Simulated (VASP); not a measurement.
Write the native input for VASP 6.6.1 that does the following.

```
Task                   : relaxation of shape and atoms at fixed volume
Functional             : PBE
Potentials or basis    : VASP PAW PBE potentials, release 64 (Li_sv)
Cutoff                 : 600 eV
k mesh                 : 8 × 8 × 11
Occupations            : fermi-dirac, width 0.08 eV
Spin                   : no spin polarisation
Dipole correction      : no
Further INCAR settings : ALGO = Normal; EDIFF = 1e-06; IBRION = 2; EDIFFG = -0.005; NSW = 50; ISIF = 4
```

The structure of Li lies in POSCAR:

```
Li
1.0
    3.6281473866      0.0000000000      0.0000000000
   -1.8140736933      3.1420678054      0.0000000000
    0.0000000000      0.0000000000      2.1345759408
Li
3
Direct
    0.0000000000      0.0000000000      0.0000000000
    0.3333333333      0.6666666667      0.5000000000
    0.6666666667      0.3333333333      0.5000000000
```

This isn't the form of Li at room conditions, which is bcc.

One way to write it, as run:

INCAR

```
SYSTEM = Li
  PREC = Accurate
  ENCUT = 600
  EDIFF = 1E-6
  ISMEAR = -1
  SIGMA = 0.08
  LREAL = .False.
  LASPH = .True.
  NELM = 100
  ALGO = Normal
  ISIF = 4
  LWAVE = .False.
  LCHARG = .False.
  GGA = PE
  IBRION = 2
  NSW = 50
  EDIFFG = -0.005
```

KPOINTS

```
regular mesh
0
Gamma
  8 8 11
  0 0 0
```

Potentials or basis: VASP PAW PBE potentials, release 64 (Li_sv).

Command:

```bash
$ cat potpaw_PBE.64/Li_sv/POTCAR > POTCAR
$ mpirun -np 1 vasp_std > vasp.out
```

Results of the run:

The energy gained by relaxing is 8.1 meV/atom, the ionic steps are 5 and the pressure after relaxing is 57.1 GPa. The band gap on the k mesh is zero (an odd number of electrons rules out a gap without spin polarisation).

Caveat: the cutoff is under 1.25 times the usual one of these potentials, so pressure, stress and relaxed cells hold a basis-set (Pulay) error.

Run time: 20 s on 1 thread of Intel(R) Xeon(R) 6975P-C (Granite Rapids) (shared host), peak memory 0.13 GiB.
